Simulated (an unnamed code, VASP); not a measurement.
## RbSb4F13 in VASP and in the unnamed code

```
Rb Sb F
1.0
    -4.81750    4.81750    3.28150
     4.81750   -4.81750    3.28150
     4.81750    4.81750   -3.28150
Rb Sb F
1 4 13
Direct
  0.50000 0.50000 0.00000
  0.00632 0.27713 0.28344
  0.27713 0.99368 0.27081
  0.99368 0.72287 0.71656
  0.72287 0.00632 0.72919
  0.00000 0.00000 0.00000
  0.56144 0.87656 0.43800
  0.87656 0.43856 0.31512
  0.43856 0.12344 0.56200
  0.12344 0.56144 0.68488
  0.43015 0.33456 0.32077
  0.33456 0.01379 0.90441
  0.01379 0.10938 0.67923
  0.10938 0.43015 0.09559
  0.56985 0.66544 0.67923
  0.66544 0.98621 0.09559
  0.98621 0.89062 0.32077
  0.89062 0.56985 0.90441
```

Alike in both runs: functional PBE; k mesh 5 × 5 × 5; occupations fermi-dirac, width 0.02 eV; no spin polarisation.

The unnamed code relaxed the structure, and its values are those at the end. VASP's run is a single point on that final structure, the one shown.

|  | VASP | unnamed code |
| --- | --- | --- |
| version | VASP 6.6.1 | unnamed code |
| potentials or method | VASP PAW PBE potentials, release 64 (Rb_sv, Sb, F) | plane-wave PAW, scalar-relativistic |
| plane-wave cutoff (eV) | 520 | 420 |
| valence electrons in the cell | 120 | 160 |

The unnamed code gave:

| Property | Result |
| --- | --- |
| gap on the k mesh at the Fermi level (eV) | 4.78 |
| pressure (GPa) | 1.7 |
| rms of the force components (eV/Å) | 0.003 |

Q: What did VASP give for the same quantities?

A: gap on the k mesh at the Fermi level (eV): 4.75; pressure (GPa): 1.2; rms of the force components (eV/Å): 0.014.

VASP's potentials hold 120 valence electrons a cell and the unnamed code's 160, so a difference there can come from the potentials and not from the codes. The unnamed code's warnings: stress scf threshold loose.

Neither program's run includes spin-orbit coupling.

Run times:

|  | VASP | unnamed code |
| --- | --- | --- |
| wall time | not given | 117 s |
| run on | 1 core | 1 thread |
| processor | AMD EPYC 9R45 (Zen 5) | Intel Xeon 6975P-C (Granite Rapids) |
| launch command | `mpirun -np 1 vasp_std > vasp.out` | `dft run input.yaml --threads 1 --pin off --max-ram 3072MiB --backend cpu --events-out ev --progress --plain --runs-dir out` |

Each time is that of a single run on a shared host, so it is rough. The unnamed code's time covers its whole relaxation, of 7 steps. The unnamed code was a development build. These times show the scale of the cost.
